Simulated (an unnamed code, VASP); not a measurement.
**Two plane-wave programs on CaO**

POSCAR

```
CaO
1.0
    0.0000000000      2.4065000000      2.4065000000
    2.4065000000      0.0000000000      2.4065000000
    2.4065000000      2.4065000000      0.0000000000
Ca O
1 1
Direct
    0.0000000000      0.0000000000      0.0000000000
    0.5000000000      0.5000000000      0.5000000000
```

Contents of INCAR.step1:

```
PREC = Accurate ; ENCUT = 1100
ISMEAR = -1 ; SIGMA = 0.02
LREAL = False ; LASPH = True
NELM = 120 ; NBANDS = 15
GGA = PE ; ALGO = Normal
EDIFF = 1E-5 ; LWAVE = True
LCHARG = False ; GGA_COMPAT = False
```

INCAR.step2

```
PREC = Accurate ; ENCUT = 1100
EDIFF = 1E-8 ; ISMEAR = -1
SIGMA = 0.02 ; LREAL = False
LASPH = True ; NELM = 120
ALGO = Normal ; ISIF = 2
LWAVE = False ; LCHARG = False
METAGGA = R2SCAN ; LMIXTAU = True
LEFG = True ; NBANDS = 15
ISTART = 1 ; GGA_COMPAT = False
```

KPOINTS

```
regular mesh
0
Gamma
  9 9 9
```

Input for the unnamed code:

```yaml
crystal:
  lattice:
    - [0.0, 2.4065, 2.4065]
    - [2.4065, 0.0, 2.4065]
    - [2.4065, 2.4065, 0.0]
  atoms:
    - { symbol: Ca, position: [0.0, 0.0, 0.0] }
    - { symbol: O, position: [0.5, 0.5, 0.5] }
kpoints:
  mp_grid: { grid: [9, 9, 9] }
scf:
  occupations: { method: fermi_dirac, width: 0.02 }
hamiltonian:
  xc: r2scan
  pseudopotentials: { kind: paw }
output:
  forces: true
  stress: true
  populations: true
  efg:
    quadrupole_moments_barn: { Ca: -0.0408, O: -0.02558 }
    contact_densities: true
```

Alike in both runs: task electric field gradients; functional r2SCAN; k mesh 9 × 9 × 9; occupations fermi-dirac, width 0.02 eV; no spin polarisation.

|  | VASP | unnamed code |
| --- | --- | --- |
| version | VASP 6.6.1 | unnamed code |
| potentials or method | VASP PAW PBE potentials, release 64 (Ca_sv, O_h) | plane-wave PAW, scalar-relativistic |
| plane-wave cutoff (eV) | 1100 | 500 |
| valence electrons in the cell | 16 | 16 |

```tsv
	VASP	unnamed code	unnamed code less VASP
gap on the k mesh at the Fermi level (eV)	4.25	4.26	+0.007
```

VASP's potentials were made for PBE, not for r2SCAN. With one functional, cell and mesh, what is left measures potentials, basis and numerics.

How long it took:

|  | unnamed code | VASP |
| --- | --- | --- |
| wall time | 6.2 s | not given |
| run on | 1 thread | 1 core |
| processor | Arm Neoverse N1 | Intel Xeon 6975P-C (Granite Rapids) |
| launch command | `dft run input.yaml --threads 1 --pin off --max-ram 3072MiB --backend cpu --events-out ev --progress --plain --runs-dir out` | `mpirun -np 1 vasp_std > vasp.out` |

Each time is that of a single run on a host shared with other jobs, which can slow it. A run may also have computed things that aren't shown. The unnamed code was a development build.
